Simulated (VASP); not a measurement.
Wanted: the native input for a VASP 6.6.1 run.

```
Task                   : single point
Functional             : PBE
Dispersion             : D3(BJ)
Potentials or basis    : VASP PAW PBE potentials, release 64 (Mg, O)
Cutoff                 : 520 eV
k mesh                 : 6 × 6 × 1
Occupations            : gaussian, width 0.1 eV
Spin                   : no spin polarisation
Dipole correction      : yes
Further INCAR settings : ALGO = Normal; EDIFF = 1e-06; NBANDS = 11; NELMDL = -8
```

The structure of MgO lies in POSCAR:

```
MgO
1.0
    3.2942178346      0.0000000000      0.0000000000
   -1.6471089173      2.8528763303      0.0000000000
    0.0000000000      0.0000000000     28.0000000000
Mg O
1 1
Direct
    0.3333333333      0.6666666667      0.4999997240
    0.6666666667      0.3333333333      0.5000002760
```

The input as run:

INCAR

```
SYSTEM = MgO
PREC = Accurate
ENCUT = 520
EDIFF = 1E-6
ISMEAR = 0
SIGMA = 0.1
LREAL = .False.
LASPH = .True.
NELM = 120
ALGO = Normal
ISIF = 2
LWAVE = .False.
LCHARG = .False.
LDIPOL = .True.
IDIPOL = 3
DIPOL = 0.5 0.5 0.500
GGA = PE
IVDW = 12
NBANDS = 11
GGA_COMPAT = .False.
NELMDL = -8
```

KPOINTS

```
regular mesh
0
Gamma
  6 6 1
  0 0 0
```

Potentials or basis: VASP PAW PBE potentials, release 64 (Mg, O).

Command:

```bash
$ cat potpaw_PBE.64/Mg/POTCAR potpaw_PBE.64/O/POTCAR > POTCAR
$ mpirun -np 1 vasp_std > vasp.out
```

It gave:

```
Band gap on the k mesh     : 3.38 eV, indirect (least direct gap 3.71 eV)
Dispersion energy per atom : -0.080 eV
```

Wall time 94 s on 1 thread of Intel Xeon 8259CL, on a shared host, peak memory 0.41 GiB.
